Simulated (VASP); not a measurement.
Set up this calculation in VASP 6.6.1, as the native input.

```yaml
Task: single point
Functional: PBE
Potentials_or_basis: VASP PAW PBE potentials, release 64 (Sn_d, O)
Cutoff: 520 eV
k_mesh: 6 × 6 × 6
Occupations: gaussian, width 0.05 eV
Spin: no spin polarisation
Dipole_correction: no
Further_INCAR_settings: ALGO = Normal; EDIFF = 1e-07; NBANDS = 64
```

The structure of SnO2 lies in POSCAR:

```
SnO2
1.0
    5.1010798519      0.0000000000      0.0000000000
    0.0000000000      5.9576823571      0.0000000000
    0.0000000000      0.0000000000      5.6496391678
Sn O
4 8
Direct
    0.5000000000      0.6651654903      0.7500000000
    0.0000000000      0.8348345097      0.2500000000
    0.5000000000      0.3348345097      0.2500000000
    0.0000000000      0.1651654903      0.7500000000
    0.7301204269      0.6070551965      0.0781681516
    0.2301204269      0.8929448035      0.9218318484
    0.7698795731      0.8929448035      0.5781681516
    0.2698795731      0.6070551965      0.4218318484
    0.7301204269      0.3929448035      0.5781681516
    0.2301204269      0.1070551965      0.4218318484
    0.7698795731      0.1070551965      0.0781681516
    0.2698795731      0.3929448035      0.9218318484
```

One way to write it, as run:

INCAR

```
SYSTEM = SnO2
  PREC = Accurate
  ENCUT = 520
  EDIFF = 1E-7
  ISMEAR = 0
  SIGMA = 0.05
  LREAL = .False.
  LASPH = .True.
  NELM = 100
  ALGO = Normal
  ISIF = 2
  LWAVE = .False.
  LCHARG = .False.
  GGA = PE
  NBANDS = 64
```

KPOINTS

```
Automatic mesh
0
Gamma
  6 6 6
  0 0 0
```

Potentials or basis: VASP PAW PBE potentials, release 64 (Sn_d, O).

Launch:

```console
$ cat potpaw_PBE.64/Sn_d/POTCAR potpaw_PBE.64/O/POTCAR > POTCAR
$ mpirun -np 1 vasp_std > vasp.out
```

Results of the run:

```
Pressure               : -18.4 GPa
Largest force          : 0.350 eV/Å
Band gap on the k mesh : zero (bands 52 and 53 overlap by 0.03 eV)
```

Caveat: the stress differs along the axes, from -21 to -15 GPa; semilocal functionals underestimate gaps, and a narrow one can read as zero; spin-orbit coupling is left out, which moves the levels of the heavy elements.

It took 5 min on 1 thread of Intel(R) Xeon(R) 6975P-C (Granite Rapids), with other jobs on the host, peak memory 0.58 GiB.
